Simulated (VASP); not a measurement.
## CaF2: single point with PBEsol

The system is CaF2.

```
Ca F
1.0
     0.00000    2.73100    2.73100
     2.73100    0.00000    2.73100
     2.73100    2.73100    0.00000
Ca F
1 2
Direct
  0.00000 0.00000 0.00000
  0.25000 0.25000 0.25000
  0.75366 0.74634 0.75366
```

```yaml
Program: VASP 6.6.1
Task: single point
Functional: PBEsol
Potentials_or_basis: VASP PAW PBE potentials, release 64 (Ca_sv, F)
Cutoff: 600 eV
k_mesh: 5 × 5 × 5
Occupations: gaussian, width 0.01 eV
Spin: no spin polarisation
```

```
Pressure               : -1.7 GPa
Largest force          : 0.088 eV/Å
Band gap on the k mesh : 7.15 eV (least direct gap 7.35 eV)
```

Forces in eV/Å, atoms in the order of the input:
```
Ca   0.000  0.042  0.000
F    0.000  0.046  0.000
F    0.000 -0.088  0.000
```

Stress tensor (GPa, compression positive):
```
-1.66  0.00  0.18
 0.00 -1.65  0.00
 0.18  0.00 -1.66
```

Levels at points of the mesh, in eV from the valence-band top:
```csv
k point,band 8,band 9,band 10,band 11,band 12,band 13,band 14,band 15,band 16,band 17
"(0.00, 0.00, 0.00)",-2.09,-2.07,-0.20,-0.20,-0.20,7.15,9.18,9.18,11.26,11.29
```

It took 11 s on 1 thread of Intel(R) Xeon(R) 6975P-C (Granite Rapids), on a shared host, peak memory 0.18 GiB.

Caveat: the PAW data sets were made with another functional, which shifts forces and pressure a little; an odd mesh through Γ misses points on the zone boundary, where band edges can lie. Expect the measured gap to be larger: semilocal functionals such as PBEsol lack the derivative discontinuity.
